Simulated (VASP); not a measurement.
CuO, 2 atoms in the cell. It takes space group P-6m2 (No. 187, hexagonal). Conventional cell: a = 2.888 Å, b = 2.888 Å, c = 2.693 Å, α = 90.00°, β = 90.00°, γ = 120.00°. Cu (site symmetry -6m2) has 6 O at 2.14 Å and 8 Cu at 2.69 to 2.89 Å within 2.9 Å. Within 2.9 Å of O (site symmetry -6m2) lie 6 Cu at 2.14 Å and 8 O at 2.69 to 2.89 Å. 

| Property | Result |
| --- | --- |
| Program | VASP 6.6.1 |
| Task | single point |
| Functional | PBE |
| Potentials or basis | VASP PAW PBE potentials, release 64 (Cu, O) |
| Cutoff | 520 eV |
| k mesh | 24 × 24 × 20 |
| Occupations | gaussian, width 0.1 eV |
| Spin | collinear spin, ferromagnetic start |
| Starting moments | [0.44, 0.36] μB |
| Dipole correction | no |
| Further INCAR settings | ALGO = Normal; EDIFF = 1e-06; NBANDS = 20 |

Potentials or basis: VASP PAW PBE potentials, release 64 (Cu, O).

The run is started by

```bash
$ cat potpaw_PBE.64/Cu/POTCAR potpaw_PBE.64/O/POTCAR > POTCAR
$ mpirun -np 1 vasp_std > vasp.out
```

Hardware: 1 thread of Intel Xeon 8259CL, on a shared host.

Q: How long does it take, and how much memory?

A: Run time: 6.4 min on 1 thread of Intel Xeon 8259CL, on a shared host, peak memory 0.47 GiB. Counts: scf iterations 19, k points 671.
